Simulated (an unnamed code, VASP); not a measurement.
**Two plane-wave programs on InGa2N3**

INCAR

```
SYSTEM = InGa2N3
PREC = Accurate
ENCUT = 600
EDIFF = 1E-6
ISMEAR = 0
SIGMA = 0.1
LREAL = .FALSE.
LASPH = .TRUE.
NELM = 150
ALGO = Normal
ISIF = 3
LWAVE = .FALSE.
LCHARG = .FALSE.
ISPIN = 2
MAGMOM = 0 0 0 2.29 0 0
LORBIT = 11
GGA = PE
IBRION = 2
NSW = 100
EDIFFG = -0.01
KPAR = 4
```

File KPOINTS:

```
Automatic mesh
0
G
  10 10 10
  0 0 0
```

Contents of POSCAR:

```
InGa2N3
1.0
   -3.0356461585      3.0356461585      3.4275739345
    3.0356461585     -3.0356461585      3.4275739345
    3.0356461585      3.0356461585     -3.4275739345
In Ga N
1 2 3
Direct
    0.5000000000      0.5000000000      0.0000000000
    0.7500000000      0.2500000000      0.5000000000
    0.2500000000      0.7500000000      0.5000000000
    0.0000000000      0.0000000000      0.0000000000
    0.5000000000      0.0000000000      0.5000000000
    0.0000000000      0.5000000000      0.5000000000
```

Input for the unnamed code:

```yaml
crystal:
  lattice:
    - [-3.0356461585, 3.0356461585, 3.4275739345]
    - [3.0356461585, -3.0356461585, 3.4275739345]
    - [3.0356461585, 3.0356461585, -3.4275739345]
  atoms:
    - { symbol: In, position: [0.5, 0.5, 0.0] }
    - { symbol: Ga, position: [0.75, 0.25, 0.5] }
    - { symbol: Ga, position: [0.25, 0.75, 0.5] }
    - { symbol: "N", position: [0.0, 0.0, 0.0], spin: 2.29 }
    - { symbol: "N", position: [0.5, 0.0, 0.5] }
    - { symbol: "N", position: [0.0, 0.5, 0.5] }
basis:
  ecutwfc: 420
kpoints:
  mp_grid: { grid: [10, 10, 10] }
hamiltonian:
  xc: pbe
scf:
  occupations: { method: gaussian, width: 0.1 }
output:
  forces: true
  stress: true
  eigenvalues: true
  populations: true
magnetization:
  spin_polarized: true
relax:
  adjacent_minimum: "off"
  f_tol: 0.01
  max_steps: 80
  cell: { stress_tol: 0.05 }
```

Alike in both runs: task relaxation of cell and atoms; functional PBE; k mesh 10 × 10 × 10; occupations gaussian, width 0.1 eV; collinear spin.

|  | VASP | unnamed code |
| --- | --- | --- |
| version | VASP 6.6.1 | unnamed code |
| potentials or method | VASP PAW PBE potentials, release 64 (In_d, Ga_d, N) | scalar-relativistic, plane waves, PAW |
| plane-wave cutoff (eV) | 600 | 420 |
| valence electrons in the cell | 54 | 54 |

|  | VASP | unnamed code | unnamed code less VASP |
| --- | --- | --- | --- |
| gap on the k mesh at the Fermi level, each at its own relaxed structure (eV) | none | none | - |
| net moment per atom (μB) | 0.34 | 0.34 | 0.000 |
| size of the moment on the site where the two differ most (μB) | 1.47 | 2.10 | +0.628 |
| relaxed volume (Å³/atom) | 21.18 | 21.37 | +0.193 |
| relaxed length of the cell vector where the two differ most in proportion (Å) | 5.502 | 5.519 | +0.0163 |

Site moments also hang on the region over which each program counts them. A gap of «none» marks a metal or a gap that the smearing closes.

How long it took:

|  | unnamed code | VASP |
| --- | --- | --- |
| wall time | 237 s | not given |
| run on | 1 thread | 4 cores (one MPI rank each) |
| processor | AMD EPYC 7R43 (Zen 3) | Intel Xeon 6975P-C (Granite Rapids) |
| launch command | `dft run input.yaml --threads 1 --pin off --max-ram 2560MiB --backend cpu --events-out ev --progress --plain --runs-dir out` | `mpirun -np 4 vasp_std > vasp.out` |

Each run was timed once on a shared host, so it is rough. The unnamed code's time covers its whole relaxation, of 4 steps. The unnamed code was a development build.
